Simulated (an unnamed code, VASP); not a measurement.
Two plane-wave programs on Bi2Te3

```
Bi Te
1.0
     2.16336    1.24902   10.02828
    -2.16336    1.24902   10.02828
     0.00000   -2.49803   10.02828
Bi Te
2 3
Direct
  0.60000 0.60000 0.60000
  0.40000 0.40000 0.40000
  0.79050 0.79050 0.79050
  0.20950 0.20950 0.20950
  0.00000 0.00000 0.00000
```

Alike in both runs: task single point; functional revPBE; dispersion D3(BJ); k mesh 7 × 7 × 7; occupations fermi-dirac, width 0.05 eV; no spin polarisation.

|  | VASP | unnamed code |
| --- | --- | --- |
| version | VASP 6.6.1 | unnamed code |
| potentials or method | VASP PAW PBE potentials, release 64 (Bi_d, Te) | unnamed-code PAW |
| plane-wave cutoff (eV) | 520 | 420 |
| valence electrons in the cell | 48 | 78 |

```tsv
	VASP	unnamed code	unnamed code less VASP
gap on the k mesh at the Fermi level (eV)	0.29	0.30	+0.012
least direct gap on the mesh (eV)	0.29	0.30	+0.012
pressure (GPa)	0.9	1.0	+0.03
rms of the force components (eV/Å)	0.095	0.089	-0.0059
```

VASP's potentials were made for PBE, not for revPBE. Atom by atom the forces differ by 0.006 eV/Å (rms over components). VASP's potentials hold 48 valence electrons a cell and the unnamed code's 78, so a difference there can come from the potentials and not from the codes.

Neither program's run includes spin-orbit coupling. Noted on the unnamed code's run: odd divisions of the mesh miss points on the zone boundary, where band edges often lie, so the gap on the mesh can be too wide.

How long it took:

- unnamed code: 17 s of wall time on 2 threads of an Arm Neoverse V1, started by `dft run input.yaml --threads 2 --pin off --max-ram 5120MiB --backend cpu --events-out ev --progress --plain --runs-dir out`.

Each run was timed once on a shared host, so it is rough. A time includes anything else that the run computed. The unnamed code was a development build.
